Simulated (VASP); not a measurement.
Input of a VASP 6.6.1 run:

The input INCAR:

```
ALGO     = Normal         # electronic algorithm
DIPOL    = 0.5 0.5 0.377
EDIFF    = 1E-6           # SCF threshold, eV
ENCUT    = 400            # plane-wave cutoff, eV
GGA      = PE             # functional
GGA_COMPAT= False        
IDIPOL   = 3            
ISIF     = 2              # what is computed and relaxed
ISMEAR   = -1             # smearing method
IVDW     = 12             # dispersion correction
LASPH    = True           # aspherical terms in the spheres
LCHARG   = True           # write CHGCAR
LDIPOL   = True         
LELF     = True           # ELF
LREAL    = False          # projectors in reciprocal space
LVACPOTAV= True         
LVHAR    = True         
LWAVE    = False          # write WAVECAR
NBANDS   = 26             # bands
NELM     = 120            # most SCF steps
NELMDL   = -8           
PREC     = Accurate       # precision mode
SIGMA    = 0.05           # smearing width, eV
```

File KPOINTS:

```
k-points
0
Gamma
  6 6 1
```

POSCAR

```
InSb
1.0
    4.6453220953      0.0000000000      0.0000000000
   -2.3226610477      4.0229669433      0.0000000000
    0.0000000000      0.0000000000     19.0491157136
In Sb
2 2
Direct
    0.3333333333      0.6666666667      0.2768925307
    0.0000000000      1.4444444444      0.5170379487
    0.6666666667      0.3333333333      0.2362314381
    0.3333333333      1.1111111111      0.4763768562
```

Potentials or basis: VASP PAW PBE potentials, release 64 (In_d, Sb).

Command:

```bash
$ cat potpaw_PBE.64/In_d/POTCAR potpaw_PBE.64/Sb/POTCAR > POTCAR
$ mpirun -np 1 vasp_std > vasp.out
```

Q: Estimate the dispersion energy per atom.

A: -0.195 eV.

Q: Predict the band gap on the k mesh.

A: 0.27 eV.

Q: Estimate the largest force.

A: 0.166 eV/Å.

Forces on the atoms (eV/Å):
```
In  -0.026  0.000  0.157
In   0.005  0.026  0.011
Sb   0.045  0.051 -0.024
Sb  -0.023 -0.077 -0.145
```

Caveat: spin-orbit coupling is left out, which moves the levels of the heavy elements.

Timing: the PBE+D3(BJ) single point behind this (4 atoms in its input) needed 99 s of wall time on one MPI rank of AMD EPYC 9R45 (Zen 5). The host was shared, so the time is rough.
